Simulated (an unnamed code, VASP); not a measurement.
## Two plane-wave programs on KAgAuC6N6

```
K Ag C Au N
1.0
     0.00000    5.67142    5.67142
     5.67142    0.00000    5.67142
     5.67142    5.67142    0.00000
K Ag C Au N
1 1 6 1 6
Direct
  0.25000 0.25000 0.25000
  0.00000 0.00000 0.00000
  0.80307 0.19693 0.19693
  0.80307 0.19693 0.80307
  0.80307 0.80307 0.19693
  0.19693 0.80307 0.80307
  0.19693 0.80307 0.19693
  0.19693 0.19693 0.80307
  0.50000 0.50000 0.50000
  0.69978 0.30022 0.30022
  0.69978 0.30022 0.69978
  0.69978 0.69978 0.30022
  0.30022 0.69978 0.69978
  0.30022 0.69978 0.30022
  0.30022 0.30022 0.69978
```

Alike in both runs: functional PBE; k mesh 6 × 6 × 6; occupations gaussian, width 0.1 eV; no spin polarisation.

The unnamed code relaxed the structure, and its values are those at the end. VASP's run is a single point on that final structure, the one shown.

|  | VASP | unnamed code |
| --- | --- | --- |
| version | VASP 6.6.1 | unnamed code |
| potentials or method | VASP PAW PBE potentials, release 64 (K_sv, Ag, C, Au, N) | scalar-relativistic, plane waves, PAW |
| plane-wave cutoff (eV) | 520 | 420 |
| valence electrons in the cell | 85 | 101 |

```csv
,VASP,unnamed code,unnamed code less VASP
gap on the k mesh at the Fermi level (eV),none,none,-
pressure (GPa),0.3,0.0,-0.27
rms of the force components (eV/Å),0.207,0.002,-0.2050
```

A gap of «none» marks a metal or a gap that the smearing closes. One of these differences is far larger than is usual between the two programs; its cause wasn't traced. VASP's potentials hold 85 valence electrons a cell and the unnamed code's 101, so a difference there can come from the potentials and not from the codes.

Neither program's run includes spin-orbit coupling. Noted on VASP's run: the standard files for N, O and F lose accuracy on very short bonds.

Time and hardware:

|  | unnamed code | VASP |
| --- | --- | --- |
| wall time | 36 s | not given |
| run on | 1 thread | 1 core |
| processor | AMD EPYC 9R45 (Zen 5) | Intel Xeon 8259CL |
| launch command | `dft run input.yaml --threads 1 --pin off --max-ram 2560MiB --backend cpu --events-out ev --progress --plain --runs-dir out` | `mpirun -np 1 vasp_std > vasp.out` |

Each time is that of a single run on a shared host, so it is rough. The unnamed code's time covers its whole relaxation, of 3 steps. The unnamed code was a development build.
